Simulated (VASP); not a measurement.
# SnSeO in VASP: a series of runs

Aim: see how the results for SnSeO move with the level of theory and the settings. Levels: LDA, PBE, PBEsol. Tasks: relaxation of cell and atoms.

Everything below comes from runs of VASP 6.6.1. Logs are shortened: lines on timing, memory, paths and dates and some standing lists are left out, and cuts for length are marked.

## 1. The cell of the first run

The cell holds a slab with vacuum, 3 atoms: a = 3.550 Å, b = 3.550 Å, c = 29.299 Å, α = 90.00°, β = 90.00°, γ = 120.00°.

## 2. Relaxation of cell and atoms, LDA

INCAR

```
PREC = Accurate
ENCUT = 800
EDIFF = 1E-7
ISMEAR = -1
SIGMA = 0.02
LREAL = F
LASPH = T
NELM = 300
ALGO = Normal
ISIF = 3
LWAVE = F
LCHARG = F
LDIPOL = T
IDIPOL = 3
DIPOL = 0.5 0.5 0.307
GGA = CA
IBRION = 2
NSW = 80
EDIFFG = -0.005
GGA_COMPAT = F
NELMIN = 4
NELMDL = -8
AMIX = 0.1
BMIX = 1E-4
AMIX_MAG = 0.4
BMIX_MAG = 1E-4
KPAR = 4
```

KPOINTS

```
Automatic mesh
0
Gamma
  12 12 1
```

POSCAR

```
SnSeO
1.0
    3.5498953373      0.0000000000      0.0000000000
   -1.7749476687      3.0742995429      0.0000000000
    0.0000000000      0.0000000000     29.2993396888
Sn O Se
1 1 1
Direct
    0.0000000000      0.0000000000      0.3159433957
    0.3333333333      0.6666666667      0.3469788418
    0.6666666667      0.3333333333      0.2586002366
```

Potentials or basis: VASP PAW LDA potentials, release 64 (Sn_d, O, Se).

Started as:

```console
> cat potpaw_LDA.64/Sn_d/POTCAR potpaw_LDA.64/O/POTCAR potpaw_LDA.64/Se/POTCAR > POTCAR
> mpirun -np 4 vasp_std > vasp.out
```

OUTCAR:

```text
PREC = Accurate
   ENCUT = 800
   EDIFF = 1E-7
   ISMEAR = -1
   LREAL = F
   LASPH = T
   NELM = 300
   ISIF = 3
   GGA = CA
   IBRION = 2
   NSW = 80
   EDIFFG = -0.005
   NELMIN = 4
   NELMDL = -8
   AMIX = 0.1
   AMIX_MAG = 0.4

 ion  position               nearest neighbor table
   1  0.000  0.000  0.316-   2 2.24   2 2.24   2 2.24   3 2.65   3 2.65   3 2.65
   2  0.333  0.667  0.347-   1 2.24   1 2.24   1 2.24
   3  0.667  0.333  0.259-   1 2.65   1 2.65   1 2.65

  LATTYP: Found a hexagonal cell.
 ALAT       =     3.5498953373
 C/A-ratio  =     8.2535784593

  Lattice vectors:

 A1 = (   3.5498953373,   0.0000000000,   0.0000000000)
 A2 = (  -1.7749476687,   3.0742995429,   0.0000000000)
 A3 = (   0.0000000000,   0.0000000000,  29.2993396888)

Analysis of symmetry for initial positions (statically):
=====================================================================
 Subroutine PRICEL returns:
 Original cell was already a primitive cell.

 Routine SETGRP: Setting up the symmetry group for a
 hexagonal supercell.

 Subroutine GETGRP returns: Found  6 space group operations
 (whereof  6 operations were pure point group operations)
 out of a pool of 24 trial point group operations.

The static configuration has the point symmetry C_3v.

Analysis of symmetry for dynamics (positions and initial velocities):
=====================================================================
 Subroutine PRICEL returns:
 Original cell was already a primitive cell.

 Routine SETGRP: Setting up the symmetry group for a
 hexagonal supercell.

 Subroutine GETGRP returns: Found  6 space group operations
 (whereof  6 operations were pure point group operations)
 out of a pool of 24 trial point group operations.

The dynamic configuration has the point symmetry C_3v.

 Subroutine INISYM returns: Found  6 space group operations
 (whereof  6 operations are pure point group operations),
 and found     1 'primitive' translations

----------------------------------------------------------------------------------------

                                     Primitive cell

  volume of cell :     319.7566

  direct lattice vectors                    reciprocal lattice vectors
     3.549895337  0.000000000  0.000000000     0.281698446  0.162638674  0.000000000
    -1.774947669  3.074299543  0.000000000     0.000000000  0.325277347  0.000000000
     0.000000000  0.000000000 29.299339689     0.000000000  0.000000000  0.034130462

  length of vectors
     3.549895337  3.549895337 29.299339689     0.325277347  0.325277347  0.034130462

  position of ions in fractional coordinates (direct lattice)
     0.000000000  0.000000000  0.315943396
     0.333333333  0.666666667  0.346978842
     0.666666667  0.333333333  0.258600237

  ion indices of the primitive-cell ions
   primitive index   ion index
                 1           1
                 2           2
                 3           3

----------------------------------------------------------------------------------------

 KPOINTS: Automatic mesh

Automatic generation of k-mesh.
 Grid dimensions read from file:
 generate k-points for:   12   12    1

 Generating k-lattice:

  Cartesian coordinates                     Fractional coordinates (reciprocal lattice)
     0.023474871  0.013553223  0.000000000     0.083333333  0.000000000  0.000000000
     0.000000000  0.027106446  0.000000000     0.000000000  0.083333333  0.000000000
     0.000000000  0.000000000  0.034130462     0.000000000  0.000000000  1.000000000

  Length of vectors
     0.027106446  0.027106446  0.034130462

  Shift w.r.t. Gamma in fractional coordinates (k-lattice)
     0.000000000  0.000000000  0.000000000

 Subroutine IBZKPT returns following result:
 ===========================================

 Found     19 irreducible k-points:

 Following reciprocal coordinates:
            Coordinates               Weight
  0.000000  0.000000  0.000000      1.000000
  0.083333  0.000000  0.000000      6.000000
  0.166667  0.000000  0.000000      6.000000
  0.250000  0.000000  0.000000      6.000000
  0.333333  0.000000  0.000000      6.000000
  0.416667  0.000000  0.000000      6.000000
[... 11 lines left out ...]
  0.333333  0.250000  0.000000     12.000000
  0.333333  0.333333  0.000000      2.000000
   k-points           NKPTS =     19   k-points in BZ     NKDIM =     19   number of bands    NBANDS=     17
   number of dos      NEDOS =    301   number of ions     NIONS =      3
   total plane-waves  NPLWV = 349920
   dimension x,y,z NGX =    36 NGY =   36 NGZ =  270
   dimension x,y,z NGXF=    72 NGYF=   72 NGZF=  540
   ions per type =               1   1   1
   NGX,Y,Z   is equivalent  to a cutoff of  16.86, 16.86, 15.32 a.u.
   NGXF,Y,Z  is equivalent  to a cutoff of  33.72, 33.72, 30.64 a.u.
 SYSTEM =  unknown system
   PREC   = accura    normal or accurate (medium, high low for compatibility)
   ISTART =      0    job   : 0-new  1-cont  2-samecut
   ICHARG =      2    charge: 1-file 2-atom 10-const
   ISPIN  =      1    spin polarized calculation?
   LNONCOLLINEAR =      F non collinear calculations
   LSORBIT =      F    spin-orbit coupling
   LASPH  =      T    aspherical Exc in radial PAW
   ENCUT  =  800.0 eV  58.80 Ry    7.67 a.u.   8.19  8.19 67.57*2*pi/ulx,y,z
   NELM   =    300;   NELMIN=  4; NELMDL= -8     # of ELM steps
   EDIFF  = 0.1E-06   stopping-criterion for ELM
   LREAL  =      F    real-space projection
   EDIFFG = -.5E-02   stopping-criterion for IOM
   NSW    =     80    number of steps for IOM
   IBRION =      2    ionic relax: 0-MD 1-quasi-New 2-CG
   NFREE  =      1    steps in history (QN), initial steepest desc. (CG)
   ISIF   =      3    stress and relaxation
   ISYM   =      2    0-nonsym 1-usesym 2-fastsym
   POTIM  = 0.5000    time-step for ionic-motion
   TEBEG  =    0.0;   TEEND  =   0.0 temperature during run
   PSTRESS=    0.0 pullay stress
   NELECT =      26.0000    total number of electrons
   NUPDOWN=      -1.0000    fix difference up-down
   EMIN   =  10.00;   EMAX   =-10.00  energy-range for DOS
   EFERMI =   0.00;   METHOD = LEGACY
   ISMEAR =    -1;   SIGMA  =   0.02  broadening in eV -4-tet -1-fermi 0-gaus
   EFERMI_NEDOS =   21; number of points for ismear=-14 and -15
   IALGO  =     38    algorithm
   IMIX   =      4    mixing-type and parameters
     AMIX     =   0.10;   BMIX     =  0.00
     AMIX_MAG =   0.40;   BMIX_MAG =  0.00
  volume/ion in A,a.u.               =     106.59       719.27
  Fermi-wavevector in a.u.,A,eV,Ry     =   0.709239  1.340268  6.844007  0.503020
  Thomas-Fermi vector in A             =   1.795768
   LORBIT       =      0    0 simple, 1 ext, 2 COOP (PROOUT), +10 PAW based schemes
   GGA     = CA    functional components
   LHFCALC =     F    Hartree Fock is set to
   AEXX    =    0.0000 exact exchange contribution
   IVDW    =     0    specifies the selected vdW correction
   LEPSILON=     F    determine dielectric tensor
   LRPA    =     F    only Hartree local field effects (RPA)
 conjugate gradient relaxation of ions
 non-spin polarized calculation
  energy-cutoff  :      800.00
  volume of cell :      319.76
 maximum number of plane-waves:     16464
 NGX is ok and might be reduce to    36
   NGX = 17   NGY = 17   NGZ =135

--------------------------------------- Ionic step        1  -------------------------------------------

 number of electron      25.9999998 magnetization

 Free energy of the ion-electron system (eV)
  ---------------------------------------------------
  ext. energy  EPLUGINS =         0.00000000
  ---------------------------------------------------
  free energy    TOTEN  =       -16.13438381 eV

  energy without entropy =      -16.13321336  energy(sigma->0) =      -16.13379859

------------------------ aborting loop because EDIFF is reached ----------------------------------------

  FORCE on cell =-STRESS in cart. coord.  units (eV):
  Direction    XX          YY          ZZ          XY          YZ          ZX
  --------------------------------------------------------------------------------------
  -------------------------------------------------------------------------------------
  Total       -2.2420696     -2.2420696     -1.2581057      0.0000000      0.0000000     -0.0000000
  in kB      -11.2341472    -11.2341472     -6.3038831      0.0000000      0.0000000     -0.0000000
  external PRESSURE =      -9.5907258 kB  Pullay stress =       0.0000000 kB
[... 18 lines left out ...]
  FREE ENERGIE OF THE ION-ELECTRON SYSTEM (eV)
  ---------------------------------------------------
  free  energy   TOTEN  =       -16.1343838130 eV

  energy  without entropy=      -16.1332133638  energy(sigma->0) =      -16.13379859

 dipolmoment           0.000000      0.000000     -0.000542 electrons x Angstroem

--------------------------------------- Ionic step        2  -------------------------------------------

 number of electron      26.0000000 magnetization

------------------------ aborting loop because EDIFF is reached ----------------------------------------
[... 63 lines left out ...]
  FREE ENERGIE OF THE ION-ELECTRON SYSTEM (eV)
  ---------------------------------------------------
  free  energy   TOTEN  =       -16.1907934672 eV

  energy  without entropy=      -16.1898047519  energy(sigma->0) =      -16.19029911

[... ionic steps 4 to 11 ...]

--------------------------------------- Ionic step       12  -------------------------------------------

 number of electron      26.0000003 magnetization

------------------------ aborting loop because EDIFF is reached ----------------------------------------
[... 69 lines left out ...]
--------------------------------------- Ionic step       14  -------------------------------------------

 number of electron      26.0000003 magnetization

 dipolmoment           0.000000      0.000000      0.018725 electrons x Angstroem

 Free energy of the ion-electron system (eV)
  ---------------------------------------------------
  ext. energy  EPLUGINS =         0.00000000
  ---------------------------------------------------
  free energy    TOTEN  =       -16.19479315 eV

  energy without entropy =      -16.19347926  energy(sigma->0) =      -16.19413620

 E-fermi :  -3.4069     XC(G=0):  -2.2688

 val. band max:       -3.4599108396   @ k =   0.0833   0.0000   0.0000
 cond. band min:      -3.3829371259   @ k =   0.0833   0.0000   0.0000
 fundamental gap:      0.0769737137
 Fermi energy:        -3.4068710978

 k-point     1 :       0.0000    0.0000    0.0000
  band No.  band energies     occupation
      1     -25.5046      2.00000
      2     -25.4509      2.00000
      3     -25.4509      2.00000
      4     -25.3409      2.00000
      5     -25.3409      2.00000
      6     -22.3622      2.00000
[... 359 lines left out ...]
      6     -21.2159      2.00000
[... 9 lines left out ...]
     16       1.9905      0.00000
     17       2.3920      0.00000

------------------------ aborting loop because EDIFF is reached ----------------------------------------

 vacuum level on the upper side and lower side of the slab       (xc-potential included)         0.147        -0.180

  FORCE on cell =-STRESS in cart. coord.  units (eV):
  Direction    XX          YY          ZZ          XY          YZ          ZX
  --------------------------------------------------------------------------------------
  -------------------------------------------------------------------------------------
  Total       -0.0009610     -0.0009610     -0.0136354      0.0000000      0.0000000     -0.0000000
  in kB       -0.0050757     -0.0050757     -0.0720192      0.0000000      0.0000000     -0.0000000
  external PRESSURE =      -0.0273902 kB  Pullay stress =       0.0000000 kB
[... 18 lines left out ...]
  FREE ENERGIE OF THE ION-ELECTRON SYSTEM (eV)
  ---------------------------------------------------
  free  energy   TOTEN  =       -16.1947931519 eV

  energy  without entropy=      -16.1934792569  energy(sigma->0) =      -16.19413620

 reached required accuracy - stopping structural energy minimisation

 vacuum level on the upper side and lower side of the slab         2.237         1.904
```

Run time: 20 min. Hardware: 4 MPI ranks of Intel Xeon Platinum 8259CL at 2.50GHz (Skylake/Cascade Lake), shared host; peak memory 0.77 GiB.

What came out:

```yaml
Free_energy: -16.1948 eV
Relaxed_cell: a = 3.457 Å, b = 3.457 Å, c = 29.304 Å, α = 90.00°, β = 90.00°, γ = 120.00°
Space_group_after_relaxing_to_0.1_Å: P3m1 (No. 156)
Energy_gained_by_relaxing: 20.1 meV/atom
Ionic_steps: 14
Band_gap_on_the_k_mesh: zero (bands 13 and 14 overlap by 0.11 eV)
```

Step by step:
```
step  energy change (eV)  largest force (eV/Å)  pressure (GPa)  volume (Å³)
   1              0.0000                0.4822           -0.96       319.76
   2             -0.0014                0.8365            1.16       291.10
   3             -0.0564                0.1512           -0.01       304.73
   4             -0.0564                0.1546            0.01       304.44
   5             -0.0583                0.0812            0.01       304.10
   6             -0.0592                0.0644            0.02       303.79
   7             -0.0589                0.2028            0.02       303.16
   8             -0.0595                0.0820            0.02       303.62
   9             -0.0596                0.1107            0.02       303.39
  10             -0.0596                0.0979            0.02       303.49
  11             -0.0603                0.0298           -0.03       303.96
  12             -0.0603                0.0294           -0.04       303.98
  13             -0.0603                0.0312            0.04       302.65
  14             -0.0604                0.0016            0.00       303.34
```

Final structure:
```
Sn O Se
1.0
     3.45729    0.00000    0.00000
    -1.72864    2.99410    0.00000
     0.00000    0.00000   29.30422
Sn O Se
1 1 1
Direct
  0.00000 0.00000 0.31652
  0.33333 0.66667 0.34671
  0.66667 0.33333 0.25829
```

Caveat: the relaxation moved the vacuum too, so the length across it says nothing of the material; spin-orbit coupling is left out, which moves the levels of the heavy elements.

## 3. Relaxation of cell and atoms, PBE

This run uses another cell than the first one.

INCAR

```
SYSTEM = SnSeO
ALGO = Normal
DIPOL = 0.5 0.5 0.500
EDIFF = 1E-7
EDIFFG = -0.005
ENCUT = 700
GGA = PE
GGA_COMPAT = .False.
IBRION = 2
IDIPOL = 3
ISIF = 3
ISMEAR = -1
LASPH = .True.
LATTICE_CONSTRAINTS = .TRUE. .TRUE. .FALSE.
LCHARG = .False.
LDIPOL = .True.
LREAL = .False.
LWAVE = .False.
NELM = 120
NELMDL = -8
NELMIN = 4
NSW = 80
PREC = Accurate
SIGMA = 0.02
```

KPOINTS

```
k-points
0
Gamma
  12 12 1
  0 0 0
```

POSCAR

```
SnSeO
1.0
    3.3834758900      0.0000000000      0.0000000000
   -1.6917379450      2.9301760738      0.0000000000
    0.0000000000      0.0000000000     18.0000000000
Sn O Se
1 1 1
Direct
    0.0000000000      0.0000000000      0.5000000000
    0.3333333333      0.6666666667      0.5763797179
    0.6666666667      0.3333333333      0.4236202821
```

Potentials or basis: VASP PAW PBE potentials, release 64 (Sn_d, O, Se).

Started as:

```console
> cat potpaw_PBE.64/Sn_d/POTCAR potpaw_PBE.64/O/POTCAR potpaw_PBE.64/Se/POTCAR > POTCAR
> mpirun -np 1 vasp_std > vasp.out
```

Wall time 18 min (1 thread of AMD EPYC 9R45 (Zen 5), shared host); peak memory 0.45 GiB.

The run converged. Its results:

* Free energy: -14.2130 eV
* Relaxed cell: a = 3.551 Å, b = 3.551 Å, c = 18.000 Å, α = 90.00°, β = 90.00°, γ = 120.00°
* Space group after relaxing (to 0.1 Å): P3m1 (No. 156)
* Energy gained by relaxing: 599.5 meV/atom
* Ionic steps: 20
* Largest force after relaxing: 0.003 eV/Å
* Band gap on the k mesh: zero (filled and empty bands touch)

Forces in eV/Å, atoms in the order of the input:
```
Sn   0.000  0.000 -0.002
O    0.000  0.000 -0.001
Se   0.000  0.000  0.003
```

Step by step:
| step | energy change (eV) | largest force (eV/Å) | pressure (GPa) | volume (Å³) |
| --- | --- | --- | --- | --- |
| 1 | 0.0000 | 8.9704 | 5.64 | 178.46 |
| 2 | -0.8941 | 1.6718 | -3.58 | 226.31 |
| 3 | -1.6395 | 1.3527 | -1.77 | 201.48 |
| 4 | -1.6403 | 1.3862 | -1.69 | 201.01 |
| 5 | -1.6402 | 1.4174 | -1.61 | 200.54 |
| 6 | -1.7730 | 0.4653 | -0.15 | 191.46 |
| 7 | -1.7762 | 0.2519 | 0.21 | 189.69 |
| 8 | -1.7763 | 0.2800 | 0.16 | 189.90 |
| 9 | -1.7863 | 0.2306 | -0.08 | 192.42 |
| 10 | -1.7874 | 0.2742 | -0.20 | 193.69 |
| 11 | -1.7924 | 0.1681 | -0.08 | 194.35 |
| 12 | -1.7971 | 0.1288 | 0.11 | 195.44 |
| 13 | -1.7972 | 0.1190 | 0.19 | 195.90 |
| 14 | -1.7973 | 0.1083 | 0.15 | 195.69 |
| 15 | -1.7967 | 0.1425 | -0.13 | 198.27 |
| 16 | -1.7983 | 0.0365 | 0.02 | 196.84 |
| 17 | -1.7984 | 0.0235 | -0.01 | 196.80 |
| 18 | -1.7984 | 0.0296 | -0.03 | 196.78 |
| 19 | -1.7985 | 0.0065 | -0.01 | 196.56 |
| 20 | -1.7985 | 0.0034 | -0.01 | 196.61 |

Final structure:
```cif
data_structure
_symmetry_space_group_name_H-M 'P 1'
_symmetry_Int_Tables_number 1
_cell_length_a 3.5514
_cell_length_b 3.5514
_cell_length_c 18.0000
_cell_angle_alpha 90.000
_cell_angle_beta 90.000
_cell_angle_gamma 120.000
_cell_volume 196.61
loop_
_atom_site_label
_atom_site_type_symbol
_atom_site_fract_x
_atom_site_fract_y
_atom_site_fract_z
_atom_site_occupancy
Sn1 Sn 0.00000 0.00000 0.51423 1
O1 O 0.33333 0.66667 0.56493 1
Se1 Se 0.66667 0.33333 0.42084 1
```

Levels at points of the mesh, in eV from the Fermi level:
```
           k point  band 9  band 10  band 11  band 12  band 13  band 14  band 15  band 16  band 17
(0.00, 0.00, 0.00)   -3.37    -3.37    -2.25    -0.23     0.00     0.00     3.73     4.94     5.27
(0.50, 0.00, 0.00)   -5.47    -4.29    -3.04    -1.75    -0.94     0.64     3.99     5.40     6.21
```

Caveat: the relaxation moved the vacuum too, so the length across it says nothing of the material; spin-orbit coupling is left out, which moves the levels of the heavy elements.

## 4. Relaxation of cell and atoms, PBEsol

INCAR

```
  ALGO = Normal
  DIPOL = 0.5 0.5 0.307
  EDIFF = 1E-7
  EDIFFG = -0.005
  ENCUT = 700
  GGA = PS
  GGA_COMPAT = False
  IBRION = 2
  IDIPOL = 3
  ISIF = 3
  ISMEAR = -1
  LASPH = True
  LATTICE_CONSTRAINTS = .TRUE. .TRUE. .FALSE.
  LCHARG = False
  LDIPOL = True
  LREAL = False
  LWAVE = False
  NELM = 120
  NELMDL = -8
  NELMIN = 4
  NSW = 80
  PREC = Accurate
  SIGMA = 0.02
```

KPOINTS

```
k-points
0
Gamma
  12 12 1
```

POSCAR

```
SnSeO
1.0
    3.5498953373      0.0000000000      0.0000000000
   -1.7749476687      3.0742995429      0.0000000000
    0.0000000000      0.0000000000     29.2993396888
Sn O Se
1 1 1
Direct
    0.0000000000      0.0000000000      0.3159433957
    0.3333333333      0.6666666667      0.3469788418
    0.6666666667      0.3333333333      0.2586002366
```

Started as:

```console
> cat potpaw_PBE.64/Sn_d/POTCAR potpaw_PBE.64/O/POTCAR potpaw_PBE.64/Se/POTCAR > POTCAR
> mpirun -np 1 vasp_std > vasp.out
```

It took 14 min on 1 thread of AMD EPYC 9R45 (Zen 5), shared host; peak memory 0.73 GiB.

Results (log left out):

```yaml
Free_energy: -15.2928 eV
Relaxed_cell: a = 3.495 Å, b = 3.495 Å, c = 29.299 Å, α = 90.00°, β = 90.00°, γ = 120.00°
Space_group_after_relaxing_to_0.1_Å: P3m1 (No. 156)
Energy_gained_by_relaxing: 7.0 meV/atom
Ionic_steps: 8
Band_gap_on_the_k_mesh: zero (bands 13 and 14 overlap by 0.04 eV)
```

The path:
| step | energy change (eV) | largest force (eV/Å) | pressure (GPa) | volume (Å³) |
| --- | --- | --- | --- | --- |
| 1 | 0.0000 | 0.2876 | -0.57 | 319.76 |
| 2 | -0.0117 | 0.3024 | 0.42 | 305.92 |
| 3 | -0.0206 | 0.0573 | 0.00 | 311.26 |
| 4 | -0.0208 | 0.0379 | 0.00 | 310.98 |
| 5 | -0.0209 | 0.0448 | 0.00 | 310.33 |
| 6 | -0.0209 | 0.0406 | 0.00 | 310.47 |
| 7 | -0.0211 | 0.0174 | 0.00 | 310.13 |
| 8 | -0.0211 | 0.0015 | -0.01 | 309.89 |

Final structure:
```
Sn O Se
1.0
     3.49471    0.00000    0.00000
    -1.74736    3.02651    0.00000
     0.00000    0.00000   29.29934
Sn O Se
1 1 1
Direct
  0.00000 0.00000 0.31602
  0.33333 0.66667 0.34698
  0.66667 0.33333 0.25852
```

Levels at points of the mesh, in eV from the Fermi level:
| k point | band 10 | band 11 | band 12 | band 13 | band 14 | band 15 | band 16 | band 17 |
| --- | --- | --- | --- | --- | --- | --- | --- | --- |
| (0.00, 0.00, 0.00) | -3.63 | -2.49 | -0.32 | 0.06 | 0.06 | 3.82 | 4.91 | 5.24 |
| (0.50, 0.00, 0.00) | -4.59 | -3.32 | -1.91 | -0.98 | 0.58 | 3.92 | 5.37 | 6.00 |

Caveat: the relaxation moved the vacuum too, so the length across it says nothing of the material; the PAW data sets were made with another functional, which shifts forces and pressure a little; spin-orbit coupling is left out, which moves the levels of the heavy elements.

(Part 1 of 2 ends here.)

The gap in the log of VASP goes by the Fermi energy; the results here count the filled bands.